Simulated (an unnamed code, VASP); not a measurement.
**One calculation of PbF2, two programs**

```
CELL_PARAMETERS angstrom
0.00000 3.08544 2.94581
3.08544 0.00000 2.94581
3.08544 3.08544 0.00000
ATOMIC_POSITIONS crystal
Pb 0.00000 0.00000 0.00000
F 0.25000 0.25000 0.25000
F 0.75000 0.75000 0.75000
```

Change from the starting cell: biaxial_xy strain +4.7%.

Alike in both runs: task single point; functional r2SCAN; k mesh 8 × 8 × 8; no spin polarisation.

|  | VASP | unnamed code |
| --- | --- | --- |
| version | VASP 6.6.1 | unnamed code |
| potentials or method | VASP PAW PBE potentials, release 64 (Pb_d, F) | plane waves, PAW |
| plane-wave cutoff (eV) | 660 | 500 |
| occupations | gaussian, width 0.01 eV | fixed |
| valence electrons in the cell | 28 | 28 |

|  | VASP | unnamed code | unnamed code less VASP |
| --- | --- | --- | --- |
| gap on the k mesh at the Fermi level (eV) | 4.77 | 4.77 | -0.002 |
| pressure (GPa) | -5.2 | -5.0 | +0.18 |
| traceless stress, the component that is largest in VASP (GPa) | 1.72 | 1.73 | +0.007 |

VASP's potentials were made for PBE, not for r2SCAN.

Neither program's run includes spin-orbit coupling.

Cost of the runs:

- unnamed code: 3 s of wall time on 4 threads of an Arm Neoverse V1, started by `dft run input.yaml --threads 4 --pin off --max-ram 5529MiB --backend cpu --events-out ev --progress --plain --runs-dir out`.

Each run was timed once on a shared host, so it is rough. A run may also have computed things that aren't shown. The unnamed code was a development build. These times show the scale of the cost.
